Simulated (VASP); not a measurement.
Ni: single point with PBEsol

Crystal: Ni.

```
Ni
1.0
     0.00000    2.37280    2.37280
     2.37280    0.00000    2.37280
     2.37280    2.37280    0.00000
Ni
2
Direct
  0.00000 0.00000 0.00000
  0.50000 0.50000 0.50000
```

This isn't the form of Ni at room conditions, which is fcc.

```
Program             : VASP 6.6.1
Task                : single point
Functional          : PBEsol
Potentials or basis : VASP PAW PBE potentials, release 64 (Ni)
Cutoff              : 520 eV
k mesh              : 13 × 13 × 13
Occupations         : fermi-dirac, width 0.05 eV
Spin                : collinear spin, ferromagnetic start
Starting moments    : [0.527, 0.527] μB
```

```json
{
  "Pressure": "-13.6 GPa",
  "Net moment": "1.26 μB per cell",
  "Site moments": "Ni +0.64 μB",
  "Valence electrons inside the program's atomic spheres": "Ni 9.17"
}
```

Levels at points of the mesh, in eV from the Fermi level:
Spin up:
```
           k point  band 7  band 8  band 9  band 10  band 11  band 12  band 13  band 14  band 15  band 16
(0.00, 0.00, 0.00)   -0.45   -0.45   -0.45     0.26     0.26    11.14    11.14    11.14    13.65    16.40
```
Spin down:
| k point | band 5 | band 6 | band 7 | band 8 | band 9 | band 10 | band 11 | band 12 | band 13 | band 14 |
| --- | --- | --- | --- | --- | --- | --- | --- | --- | --- | --- |
| (0.00, 0.00, 0.00) | -2.51 | -2.51 | 0.28 | 0.28 | 0.28 | 0.95 | 0.95 | 11.25 | 11.25 | 11.25 |

Run time: 82 s on 1 thread of Intel(R) Xeon(R) 6975P-C (Granite Rapids), with other jobs on the host, peak memory 0.2 GiB.

Caveat: the cell stands under tension; the PAW data sets were made with another functional, which shifts forces and pressure a little.
